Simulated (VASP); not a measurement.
# Ga2S (P6/mmm) in VASP: relaxation of cell and atoms with PBE

Aim: the relaxation of cell and atoms of Ga2S with PBE.

Program: VASP 6.6.1. These are calculated values, not measurements. Logs are shortened: lines on timing, memory, paths and dates and some standing lists are left out, and cuts for length are marked.

### Step 1. The cell of the first run

It takes space group P6/mmm (No. 191, hexagonal). The conventional cell has a = 3.840 Å, b = 3.840 Å, c = 4.097 Å, α = 90.00°, β = 90.00°, γ = 120.00°. Within 2.9 Å of Ga (site symmetry -6m2) lie 3 Ga at 2.22 Å. Within 4.1 Å of S (site symmetry 6/mmm) lie 12 Ga at 3.02 Å and 8 S at 3.84 to 4.10 Å.

The cell was generated, and may not be a known phase.

### Step 2. Relaxation of cell and atoms, PBE

INCAR reads:

```
ALGO = Normal
EDIFF = 1E-7
EDIFFG = -0.08
ENCUT = 500
GGA = PE
GGA_COMPAT = F
IBRION = 2
ISIF = 3
ISMEAR = 0
LASPH = T
LCHARG = F
LREAL = F
LWAVE = F
NELM = 120
NELMIN = 4
NSW = 36
PREC = Accurate
SIGMA = 0.15
```

KPOINTS reads:

```
k-points
0
Gamma
  4 4 4
```

POSCAR reads:

```
Ga2S
1.0
    3.8400819300      0.0000000000      0.0000000000
   -1.9200409700      3.3256085100      0.0000000000
    0.0000000000      0.0000000000      4.0974984000
Ga S
2 1
Direct
    0.3333333300      0.6666666700      0.5000000000
    0.6666666700      0.3333333300      0.5000000000
    0.0000000000      0.0000000000      0.0000000000
```

Potentials or basis: VASP PAW PBE potentials, release 64 (Ga_d, S).

Started as:

```bash
> cat potpaw_PBE.64/Ga_d/POTCAR potpaw_PBE.64/S/POTCAR > POTCAR
> mpirun -np 1 vasp_std > vasp.out
```

OUTCAR:

```text
EDIFF = 1E-7
   EDIFFG = -0.08
   ENCUT = 500
   GGA = PE
   IBRION = 2
   ISIF = 3
   ISMEAR = 0
   LASPH = T
   LREAL = F
   NELM = 120
   NELMIN = 4
   NSW = 36
   PREC = Accurate

 ion  position               nearest neighbor table
   1  0.333  0.667  0.500-   2 2.22   2 2.22   2 2.22
   2  0.667  0.333  0.500-   1 2.22   1 2.22   1 2.22
   3  0.000  0.000  0.000-

  LATTYP: Found a hexagonal cell.
 ALAT       =     3.8400819300
 C/A-ratio  =     1.0670341088

  Lattice vectors:

 A1 = (   3.8400819300,   0.0000000000,   0.0000000000)
 A2 = (  -1.9200409700,   3.3256085100,   0.0000000000)
 A3 = (   0.0000000000,   0.0000000000,   4.0974984000)

Analysis of symmetry for initial positions (statically):
=====================================================================
 Subroutine PRICEL returns:
 Original cell was already a primitive cell.

 Routine SETGRP: Setting up the symmetry group for a
 hexagonal supercell.

 Subroutine GETGRP returns: Found 24 space group operations
 (whereof 24 operations were pure point group operations)
 out of a pool of 24 trial point group operations.

The static configuration has the point symmetry D_6h.

Analysis of symmetry for dynamics (positions and initial velocities):
=====================================================================
 Subroutine PRICEL returns:
 Original cell was already a primitive cell.

 Routine SETGRP: Setting up the symmetry group for a
 hexagonal supercell.

 Subroutine GETGRP returns: Found 24 space group operations
 (whereof 24 operations were pure point group operations)
 out of a pool of 24 trial point group operations.

The dynamic configuration has the point symmetry D_6h.

 Subroutine INISYM returns: Found 24 space group operations
 (whereof 24 operations are pure point group operations),
 and found     1 'primitive' translations

----------------------------------------------------------------------------------------

                                     Primitive cell

  volume of cell :      52.3276

  direct lattice vectors                    reciprocal lattice vectors
     3.840081930  0.000000000  0.000000000     0.260411111  0.150348425  0.000000000
    -1.920040970  3.325608510  0.000000000     0.000000000  0.300696849  0.000000000
     0.000000000  0.000000000  4.097498400     0.000000000  0.000000000  0.244051346

  length of vectors
     3.840081930  3.840081938  4.097498400     0.300696850  0.300696849  0.244051346

  position of ions in fractional coordinates (direct lattice)
     0.333333330  0.666666670  0.500000000
     0.666666670  0.333333330  0.500000000
     0.000000000  0.000000000  0.000000000

  ion indices of the primitive-cell ions
   primitive index   ion index
                 1           1
                 2           2
                 3           3

----------------------------------------------------------------------------------------

 KPOINTS: k-points

Automatic generation of k-mesh.
 Grid dimensions read from file:
 generate k-points for:    4    4    4

 Generating k-lattice:

  Cartesian coordinates                     Fractional coordinates (reciprocal lattice)
     0.065102778  0.037587106  0.000000000     0.250000000  0.000000000  0.000000000
     0.000000000  0.075174212  0.000000000     0.000000000  0.250000000  0.000000000
     0.000000000  0.000000000  0.061012837     0.000000000  0.000000000  0.250000000

  Length of vectors
     0.075174212  0.075174212  0.061012837

  Shift w.r.t. Gamma in fractional coordinates (k-lattice)
     0.000000000  0.000000000  0.000000000

 Subroutine IBZKPT returns following result:
 ===========================================

 Found     12 irreducible k-points:

 Following reciprocal coordinates:
            Coordinates               Weight
  0.000000  0.000000  0.000000      1.000000
  0.250000 -0.000000  0.000000      6.000000
  0.500000 -0.000000  0.000000      3.000000
  0.250000  0.250000  0.000000      6.000000
  0.000000  0.000000  0.250000      2.000000
  0.250000 -0.000000  0.250000     12.000000
  0.500000 -0.000000  0.250000      6.000000
  0.250000  0.250000  0.250000     12.000000
  0.000000  0.000000  0.500000      1.000000
  0.250000 -0.000000  0.500000      6.000000
  0.500000 -0.000000  0.500000      3.000000
  0.250000  0.250000  0.500000      6.000000
   k-points           NKPTS =     12   k-points in BZ     NKDIM =     12   number of bands    NBANDS=     20
   number of dos      NEDOS =    301   number of ions     NIONS =      3
   total plane-waves  NPLWV =  23520
   dimension x,y,z NGX =    28 NGY =   28 NGZ =   30
   dimension x,y,z NGXF=    56 NGYF=   56 NGZF=   60
   ions per type =               2   1
   NGX,Y,Z   is equivalent  to a cutoff of  12.12, 12.12, 12.17 a.u.
   NGXF,Y,Z  is equivalent  to a cutoff of  24.24, 24.24, 24.34 a.u.
 SYSTEM =  unknown system
   PREC   = accura    normal or accurate (medium, high low for compatibility)
   ISTART =      0    job   : 0-new  1-cont  2-samecut
   ICHARG =      2    charge: 1-file 2-atom 10-const
   ISPIN  =      1    spin polarized calculation?
   LNONCOLLINEAR =      F non collinear calculations
   LSORBIT =      F    spin-orbit coupling
   LASPH  =      T    aspherical Exc in radial PAW
   ENCUT  =  500.0 eV  36.75 Ry    6.06 a.u.   7.00  7.00  7.47*2*pi/ulx,y,z
   NELM   =    120;   NELMIN=  4; NELMDL= -5     # of ELM steps
   EDIFF  = 0.1E-06   stopping-criterion for ELM
   LREAL  =      F    real-space projection
   EDIFFG = -.8E-01   stopping-criterion for IOM
   NSW    =     36    number of steps for IOM
   IBRION =      2    ionic relax: 0-MD 1-quasi-New 2-CG
   NFREE  =      1    steps in history (QN), initial steepest desc. (CG)
   ISIF   =      3    stress and relaxation
   ISYM   =      2    0-nonsym 1-usesym 2-fastsym
   POTIM  = 0.5000    time-step for ionic-motion
   TEBEG  =    0.0;   TEEND  =   0.0 temperature during run
   PSTRESS=    0.0 pullay stress
   NELECT =      32.0000    total number of electrons
   NUPDOWN=      -1.0000    fix difference up-down
   EMIN   =  10.00;   EMAX   =-10.00  energy-range for DOS
   EFERMI =   0.00;   METHOD = LEGACY
   ISMEAR =     0;   SIGMA  =   0.15  broadening in eV -4-tet -1-fermi 0-gaus
   EFERMI_NEDOS =   21; number of points for ismear=-14 and -15
   IALGO  =     38    algorithm
   IMIX   =      4    mixing-type and parameters
     AMIX     =   0.40;   BMIX     =  1.00
     AMIX_MAG =   1.60;   BMIX_MAG =  1.00
  volume/ion in A,a.u.               =      17.44       117.71
  Fermi-wavevector in a.u.,A,eV,Ry     =   1.389573  2.625912 26.271667  1.930913
  Thomas-Fermi vector in A             =   2.513591
   LORBIT       =      0    0 simple, 1 ext, 2 COOP (PROOUT), +10 PAW based schemes
   GGA     = PE    functional components
   LHFCALC =     F    Hartree Fock is set to
   AEXX    =    0.0000 exact exchange contribution
   IVDW    =     0    specifies the selected vdW correction
   LEPSILON=     F    determine dielectric tensor
   LRPA    =     F    only Hartree local field effects (RPA)
 conjugate gradient relaxation of ions
 non-spin polarized calculation
 Gauss-broadening in eV      SIGMA  =   0.15
  energy-cutoff  :      500.00
  volume of cell :       52.33
 maximum number of plane-waves:      1337
 NGX is ok and might be reduce to    28

--------------------------------------- Ionic step        1  -------------------------------------------

 number of electron      32.0000001 magnetization

 Free energy of the ion-electron system (eV)
  ---------------------------------------------------
  ext. energy  EPLUGINS =         0.00000000
  ---------------------------------------------------
  free energy    TOTEN  =        -8.40896823 eV

  energy without entropy =       -8.39114719  energy(sigma->0) =       -8.40005771

------------------------ aborting loop because EDIFF is reached ----------------------------------------

  FORCE on cell =-STRESS in cart. coord.  units (eV):
  Direction    XX          YY          ZZ          XY          YZ          ZX
  --------------------------------------------------------------------------------------
  -------------------------------------------------------------------------------------
  Total       10.6376674     10.6376675     -0.9228199     -0.0000000      0.0000000      0.0000000
  in kB      325.7066202    325.7066214    -28.2551183     -0.0000005      0.0000000      0.0000000
  external PRESSURE =     207.7193744 kB  Pullay stress =       0.0000000 kB
[... 96 lines left out ...]
  energy  without entropy=       -9.5469873425  energy(sigma->0) =       -9.55088525

--------------------------------------- Ionic step        4  -------------------------------------------

 number of electron      31.9999999 magnetization

 E-fermi :   3.6697     XC(G=0):  -9.8681

 val. band max:        3.5710306197   @ k =   0.0000   0.0000   0.5000
 cond. band min:       3.7961565329   @ k =   0.2500  -0.0000   0.5000
 fundamental gap:      0.2251259132
 Fermi energy:         3.6696600285

 k-point     1 :       0.0000    0.0000    0.0000
  band No.  band energies     occupation
      1     -11.3954      2.00000
      2     -11.2963      2.00000
      3     -11.2963      2.00000
      4     -11.2728      2.00000
      5     -11.2728      2.00000
      6     -11.1203      2.00000
[... 12 lines left out ...]
     19       7.6909      0.00000
[... 360 lines left out ...]
  energy  without entropy=       -9.6442522681  energy(sigma->0) =       -9.64945473

--------------------------------------- Ionic step        7  -------------------------------------------

 number of electron      31.9999974 magnetization

 Free energy of the ion-electron system (eV)
  ---------------------------------------------------
  ext. energy  EPLUGINS =         0.00000000
  ---------------------------------------------------
  free energy    TOTEN  =        -9.65659640 eV

  energy without entropy =       -9.64644201  energy(sigma->0) =       -9.65151921

 E-fermi :   4.5746     XC(G=0): -10.2631

 val. band max:        4.0730531981   @ k =   0.0000   0.0000   0.5000
 cond. band min:       4.5930026477   @ k =   0.2500  -0.0000   0.5000
 fundamental gap:      0.5199494496
 Fermi energy:         4.5745962152

 k-point     1 :       0.0000    0.0000    0.0000
  band No.  band energies     occupation
      1     -10.5736      2.00000
      2     -10.4582      2.00000
      3     -10.4582      2.00000
      4     -10.4403      2.00000
      5     -10.4403      2.00000
      6     -10.2917      2.00000
[... 12 lines left out ...]
     19       9.0998      0.00000
[... 282 lines left out ...]
  FREE ENERGIE OF THE ION-ELECTRON SYSTEM (eV)
  ---------------------------------------------------
  free  energy   TOTEN  =        -9.6565964049 eV

  energy  without entropy=       -9.6464420085  energy(sigma->0) =       -9.65151921

 reached required accuracy - stopping structural energy minimisation
```

Run time: 2.7 min. Hardware: 1 thread of Intel Xeon (Emerald Rapids), shared host; peak memory 0.16 GiB.

What came out:

- Free energy: -9.6566 eV
- Relaxed volume: 20.41 Å³/atom
- Relaxed cell: a = 4.363 Å, b = 4.363 Å, c = 3.713 Å, α = 90.00°, β = 90.00°, γ = 120.00°
- Space group after relaxing (to 0.1 Å): P6/mmm (No. 191)
- Energy gained by relaxing: 415.9 meV/atom
- Ionic steps: 7
- Pressure after relaxing: 0.0 GPa
- Band gap on the k mesh: zero (bands 16 and 17 overlap by 1.17 eV)

Stress tensor (GPa, compression positive):
```
-0.08  0.00  0.00
 0.00 -0.08  0.00
 0.00  0.00  0.08
```

The path:
| step | energy change (eV) | largest force (eV/Å) | pressure (GPa) | volume (Å³) |
| --- | --- | --- | --- | --- |
| 1 | 0.0000 | 0.0000 | 20.77 | 52.33 |
| 2 | -1.0773 | 0.0000 | -4.85 | 70.70 |
| 3 | -1.1458 | 0.0000 | -1.65 | 65.57 |
| 4 | -1.1467 | 0.0000 | -2.06 | 66.08 |
| 5 | -1.2125 | 0.0000 | -1.30 | 64.03 |
| 6 | -1.2457 | 0.0000 | -0.39 | 61.90 |
| 7 | -1.2476 | 0.0000 | -0.03 | 61.22 |

Final structure:
```cif
data_structure
_symmetry_space_group_name_H-M 'P 1'
_symmetry_Int_Tables_number 1
_cell_length_a 4.3631
_cell_length_b 4.3631
_cell_length_c 3.7131
_cell_angle_alpha 90.000
_cell_angle_beta 90.000
_cell_angle_gamma 120.000
_cell_volume 61.22
loop_
_atom_site_label
_atom_site_type_symbol
_atom_site_fract_x
_atom_site_fract_y
_atom_site_fract_z
_atom_site_occupancy
Ga1 Ga 0.33333 0.66667 0.50000 1
Ga2 Ga 0.66667 0.33333 0.50000 1
S1 S 0.00000 0.00000 0.00000 1
```

Caveat: the k points lie up to 0.42 Å⁻¹ apart in the final cell, too coarse for converged energies and pressures of a metal; the volume moved by over 15 % at a fixed basis, so the end points are rough.

The gap in the log of VASP goes by the Fermi energy; the results here count the filled bands.